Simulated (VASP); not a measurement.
Wanted: the native input for a VASP 6.6.1 run.

* Task: single point
* Functional: PBEsol
* Potentials or basis: VASP PAW PBE potentials, release 64 (Al, Cu)
* Cutoff: 520 eV
* k mesh: 14 × 14 × 14
* Occupations: gaussian, width 0.15 eV
* Spin: no spin polarisation
* Dipole correction: no
* Further INCAR settings: ALGO = Fast; EDIFF = 1e-07; NBANDS = 16

The structure of Al2Cu lies in POSCAR:

```
Al2Cu
1.0
   -2.0246107077      2.0246107077      2.8631594530
    2.0246107077     -2.0246107077      2.8631594530
    2.0246107077      2.0246107077     -2.8631594530
Al Cu
2 1
Direct
    0.7358551451      0.2358551451      0.4717102903
    0.2358551451      0.7358551451      0.4717102903
    0.5120117693      0.5120117693      0.0240235386
```

This cell differs from its parent crystal: atoms displaced along a vibrational mode.

One way to write it, as run:

INCAR

```
PREC     = Accurate       # precision mode
ENCUT    = 520            # plane-wave cutoff, eV
EDIFF    = 1E-7           # SCF threshold, eV
ISMEAR   = 0              # smearing method
SIGMA    = 0.15           # smearing width, eV
LREAL    = F              # projectors in reciprocal space
LASPH    = T              # aspherical terms in the spheres
NELM     = 80             # most SCF steps
ALGO     = Fast           # electronic algorithm
ISIF     = 2              # what is computed and relaxed
LWAVE    = F              # write WAVECAR
LCHARG   = F              # write CHGCAR
GGA      = PS             # functional
NBANDS   = 16             # bands
```

KPOINTS

```
Automatic mesh
0
Gamma
  14 14 14
```

Potentials or basis: VASP PAW PBE potentials, release 64 (Al, Cu).

The run is started by

```bash
$ cat potpaw_PBE.64/Al/POTCAR potpaw_PBE.64/Cu/POTCAR > POTCAR
$ mpirun -np 1 vasp_std > vasp.out
```

It gave:

```json
{
  "Pressure": "1.0 GPa",
  "Largest force": "1.127 eV/Å",
  "Band gap on the k mesh": "zero (an odd number of electrons rules out a gap without spin polarisation)"
}
```

Caveat: the cell differs from its parent crystal (atoms displaced along a vibrational mode); the PAW data sets were made with another functional, which shifts forces and pressure a little.

Run time: 3.3 min on 1 thread of Intel(R) Xeon(R) 6975P-C (Granite Rapids) (shared host), peak memory 0.42 GiB.
